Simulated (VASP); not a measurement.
**In4PtSe: single point with PBE**

In4PtSe:

```
CELL_PARAMETERS angstrom
0.00000 4.24529 4.24529
4.24529 0.00000 4.24529
4.24529 4.24529 0.00000
ATOMIC_POSITIONS crystal
In 0.87627 0.37458 0.37458
In 0.37458 0.37458 0.37458
In 0.37458 0.87627 0.37458
In 0.37458 0.37458 0.87627
Pt 0.00000 0.00000 0.00000
Se 0.75000 0.75000 0.75000
```

The cell was generated, and may not be a known phase.

```
Program                : VASP 6.6.1
Task                   : single point
Functional             : PBE
Potentials or basis    : VASP PAW PBE potentials, release 64 (In_d, Pt, Se)
Cutoff                 : 500 eV
k mesh                 : 4 × 4 × 4
Occupations            : gaussian, width 0.2 eV
Spin                   : no spin polarisation
Dipole correction      : no
Further INCAR settings : ALGO = Normal; EDIFF = 1e-06; NBANDS = 43
```

```yaml
Pressure: -0.1 GPa
Largest_force: 0.020 eV/Å
Band_gap_on_the_k_mesh: zero (bands 34 and 35 overlap by 0.07 eV)
```

Forces on the atoms (eV/Å):
```
In  -0.012  0.012  0.012
In  -0.012 -0.012 -0.012
In   0.012 -0.012  0.012
In   0.012  0.012 -0.012
Pt   0.000  0.000  0.000
Se   0.000  0.000  0.000
```

Levels at points of the mesh, in eV from the Fermi level:
```tsv
k point	band 30	band 31	band 32	band 33	band 34	band 35	band 36	band 37	band 38	band 39
(0.00, 0.00, 0.00)	-1.91	-1.91	-0.70	-0.70	-0.70	-0.01	0.16	0.16	0.16	1.67
(0.50, 0.00, 0.00)	-1.64	-1.18	-0.76	-0.76	-0.46	0.85	1.33	1.33	2.87	2.87
(0.50, 0.50, 0.00)	-1.51	-1.26	-0.15	-0.15	-0.14	-0.12	2.37	2.94	3.13	3.13
```

Run time: 83 s on 1 thread of Intel Xeon 8481C, on a shared host, peak memory 0.33 GiB.

Caveat: spin-orbit coupling is left out, which moves the levels of the heavy elements.
